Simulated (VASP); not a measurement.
Set up this calculation in VASP 6.6.1, as the native input.

| Item | Value |
| --- | --- |
| Task | single point |
| Functional | PBEsol |
| Potentials or basis | VASP PAW PBE potentials, release 64 (Fe_sv) |
| Cutoff | 690 eV |
| k mesh | 11 × 11 × 15 |
| Occupations | fermi-dirac, width 0.1 eV |
| Spin | no spin polarisation |
| Dipole correction | no |
| Further INCAR settings | ALGO = Normal; EDIFF = 1e-06; NBANDS = 31 |

The structure of Fe lies in POSCAR:

```
Fe
1.0
    3.6505783541      0.0000000000      0.0000000000
   -1.8252891770      3.1614935931      0.0000000000
    0.0000000000      0.0000000000      2.2931724988
Fe
3
Direct
    1.0000000000      1.0000000000      0.0000000000
    0.3333333333      0.6666666667      0.5000000000
    0.6666666667      0.3333333333      0.5000000000
```

This isn't the form of Fe at room conditions, which is bcc.

These files were run (other wordings do the same):

INCAR

```
SYSTEM = Fe
PREC = Accurate
ENCUT = 690
EDIFF = 1E-6
ISMEAR = -1
SIGMA = 0.1
LREAL = .False.
LASPH = .True.
NELM = 120
ALGO = Normal
ISIF = 2
LWAVE = .False.
LCHARG = .True.
GGA = PS
LELF = .True.
LVHAR = .True.
NBANDS = 31
GGA_COMPAT = .False.
```

KPOINTS

```
Automatic mesh
0
Gamma
  11 11 15
  0 0 0
```

Potentials or basis: VASP PAW PBE potentials, release 64 (Fe_sv).

Command:

```console
$ cat potpaw_PBE.64/Fe_sv/POTCAR > POTCAR
$ mpirun -np 1 vasp_std > vasp.out
```

Results of the run:

```yaml
Pressure: 50.2 GPa
Band_gap_on_the_k_mesh: zero (bands 24 and 25 overlap by 1.83 eV)
```

Caveat: the stress differs along the axes, from 47 to 52 GPa; the PAW data sets were made with another functional, which shifts forces and pressure a little; the run has no spin polarisation.

Run time: 58 s on 1 thread of Intel(R) Xeon(R) 6975P-C (Granite Rapids), with other jobs on the host, peak memory 0.23 GiB.
